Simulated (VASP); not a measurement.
Input of a VASP 6.6.1 run:

INCAR

```
SYSTEM = BP
ALGO = Normal
EDIFF = 1E-6
ENCUT = 500
GGA = PS
GGA_COMPAT = .False.
ISIF = 2
ISMEAR = 0
LASPH = .True.
LCHARG = .True.
LELF = .True.
LREAL = .False.
LVHAR = .True.
LWAVE = .False.
NBANDS = 11
NELM = 120
PREC = Accurate
SIGMA = 0.02
```

File KPOINTS:

```
k-points
0
Gamma
  9 9 9
  0 0 0
```

File POSCAR:

```
BP
1.0
   -0.0078533900      2.2748825636      2.2748825636
    2.2748825636     -0.0078533900      2.2748825636
    2.2748825636      2.2748825636     -0.0078533900
B P
1 1
Direct
   -0.0001437436     -0.0001437436     -0.0001437436
    0.2501437436      0.2501437436      0.2501437436
```

Potentials or basis: VASP PAW PBE potentials, release 64 (B, P).

Command:

```bash
$ cat potpaw_PBE.64/B/POTCAR potpaw_PBE.64/P/POTCAR > POTCAR
$ mpirun -np 1 vasp_std > vasp.out
```

Q: What does it give for the pressure?

A: -3.9 GPa.

Q: Predict the band gap on the k mesh.

A: 1.13 eV, indirect (least direct gap 3.28 eV).

Stress tensor (GPa, compression positive):
```
-3.89  0.62  0.62
 0.62 -3.89  0.62
 0.62  0.62 -3.89
```

Caveat: the cell differs from its parent crystal (strained cell); the PAW data sets were made with another functional, which shifts forces and pressure a little. A k mesh can miss the band edges.

Run time: the PBEsol single point behind this (2 atoms in its input) took 12 s of wall time on one MPI rank of Intel Xeon Platinum 8375C (Ice Lake). The host was shared, so the time is rough.
